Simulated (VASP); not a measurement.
Write the native input for VASP 6.6.1 that does the following.

```yaml
Task: single point
Functional: PBE
Potentials_or_basis: VASP PAW PBE potentials, release 64 (Bi_d, Se)
Cutoff: 520 eV
k_mesh: 6 × 6 × 6
Occupations: gaussian, width 0.05 eV
Spin: no spin polarisation
Dipole_correction: no
Further_INCAR_settings: ALGO = Normal; EDIFF = 1e-06; NBANDS = 32
```

The structure of Bi2Se3 lies in POSCAR:

```
Bi2Se3
1.0
    2.0936564891      1.2087731376     10.1731789023
   -2.0936564891      1.2087731376     10.1731789023
    0.0000000000     -2.4175462751     10.1731789023
Bi Se
2 3
Direct
    0.3955941725      0.3955941725      0.3955941725
    0.6044058275      0.6044058275      0.6044058275
    0.0000000000      0.0000000000      0.0000000000
    0.2210304535      0.2210304535      0.2210304535
    0.7789695465      0.7789695465      0.7789695465
```

This cell differs from its parent crystal: strain +0.000 along x and y, -0.025 along z.

One way to write it, as run:

INCAR

```
PREC = Accurate
ENCUT = 520
EDIFF = 1E-6
ISMEAR = 0
SIGMA = 0.05
LREAL = False
LASPH = True
NELM = 80
ALGO = Normal
ISIF = 2
LWAVE = False
LCHARG = False
GGA = PE
NBANDS = 32
```

KPOINTS

```
regular mesh
0
Gamma
  6 6 6
```

Potentials or basis: VASP PAW PBE potentials, release 64 (Bi_d, Se).

Run with:

```bash
$ cat potpaw_PBE.64/Bi_d/POTCAR potpaw_PBE.64/Se/POTCAR > POTCAR
$ mpirun -np 1 vasp_std > vasp.out
```

Results of the run:

The pressure is 1.3 GPa and the largest force is 0.283 eV/Å. The band gap on the k mesh is 0.59 eV (least direct gap 0.61 eV).

Caveat: the cell differs from its parent crystal (strain +0.000 along x and y, -0.025 along z); spin-orbit coupling is left out, which moves the levels of the heavy elements.

It took 25 min on 1 thread of Intel Xeon 8259CL, with other jobs on the host, peak memory 0.95 GiB.
